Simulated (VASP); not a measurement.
# GaH: relaxation of cell and atoms with PBE

Crystal: GaH.

```
Ga H
1.0
     2.26751    0.00000    0.00000
    -1.13376    1.96372    0.00000
     0.00000    0.00000    7.13072
Ga H
1 1
Direct
  0.00000 0.00000 0.50000
  0.00000 0.00000 0.00000
```

The cell was generated, and may not be a known phase.

```
Program                : VASP 6.6.1
Task                   : relaxation of cell and atoms
Functional             : PBE
Potentials or basis    : VASP PAW PBE potentials, release 64 (Ga_d, H)
Cutoff                 : 600 eV
k mesh                 : 7 × 7 × 2
Occupations            : gaussian, width 0.15 eV
Spin                   : no spin polarisation
Dipole correction      : no
Further INCAR settings : ALGO = Normal; EDIFF = 1e-06; IBRION = 2; EDIFFG = -0.08; NSW = 36; ISIF = 3
```

```json
{
 "Relaxed volume": "12.86 Å³/atom",
 "Relaxed cell": "a = 2.987 Å, b = 2.987 Å, c = 3.329 Å, α = 90.00°, β = 90.00°, γ = 120.00°",
 "Space group after relaxing (to 0.1 Å)": "P6/mmm (No. 191)",
 "Energy gained by relaxing": "1655.0 meV/atom",
 "Ionic steps": "22",
 "Pressure after relaxing": "0.1 GPa",
 "Band gap on the k mesh": "zero (bands 7 and 8 overlap by 2.82 eV)"
}
```

Stress tensor (GPa, compression positive):
```
 0.19  0.00  0.00
 0.00  0.19  0.00
 0.00  0.00 -0.07
```

Step by step:
| step | energy change (eV) | largest force (eV/Å) | pressure (GPa) | volume (Å³) |
| --- | --- | --- | --- | --- |
| 1 | 0.0000 | 0.0000 | 21.35 | 31.75 |
| 2 | -0.8335 | 0.0000 | -0.83 | 42.13 |
| 3 | -0.8355 | 0.0000 | -1.32 | 42.58 |
| 4 | -0.8672 | 0.0000 | -1.44 | 41.53 |
| 5 | -1.0457 | 0.0000 | -2.36 | 38.34 |
| 6 | -1.6810 | 0.0000 | -4.18 | 31.84 |
| 7 | -2.4842 | 0.0000 | 42.19 | 18.31 |
| 8 | -2.2377 | 0.0000 | -3.83 | 27.98 |
| 9 | -2.9173 | 0.0000 | 4.25 | 23.19 |
| 10 | -3.0728 | 0.0000 | 14.51 | 20.76 |
| 11 | -3.0795 | 0.0000 | 15.45 | 20.66 |
| 12 | -3.0806 | 0.0000 | 16.12 | 20.59 |
| 13 | -3.0925 | 0.0000 | 15.49 | 20.70 |
| 14 | -3.1257 | 0.0000 | 13.79 | 21.03 |
| 15 | -3.1821 | 0.0000 | 10.74 | 21.70 |
| 16 | -3.2595 | 0.0000 | 5.76 | 23.09 |
| 17 | -3.3078 | 0.0000 | -0.77 | 26.01 |
| 18 | -3.3080 | 0.0000 | -0.70 | 25.90 |
| 19 | -3.3079 | 0.0000 | -0.17 | 25.61 |
| 20 | -3.3081 | 0.0000 | -0.53 | 25.78 |
| 21 | -3.3094 | 0.0000 | -0.24 | 25.76 |
| 22 | -3.3101 | 0.0000 | 0.10 | 25.73 |

Final structure:
```
Ga H
1.0
     2.98702    0.00000    0.00000
    -1.49351    2.58684    0.00000
     0.00000    0.00000    3.32927
Ga H
1 1
Direct
  0.00000 0.00000 0.50000
  0.00000 0.00000 0.00000
```

Levels at points of the mesh, in eV from the Fermi level:
```tsv
k point	band 3	band 4	band 5	band 6	band 7	band 8	band 9	band 10	band 11
(0.00, 0.00, 0.00)	-15.22	-15.11	-15.11	-11.24	1.65	2.70	9.81	9.81	12.06
(0.00, 0.00, 0.50)	-15.22	-15.14	-15.14	-7.96	-7.96	9.77	11.69	11.69	17.15
```

It took 3.5 min on 1 thread of Intel Xeon 8259CL (shared host), peak memory 0.17 GiB.

Caveat: the k points lie up to 0.94 Å⁻¹ apart in the final cell, too coarse for converged energies and pressures of a metal; the volume moved by over 15 % at a fixed basis, so the end points are rough.
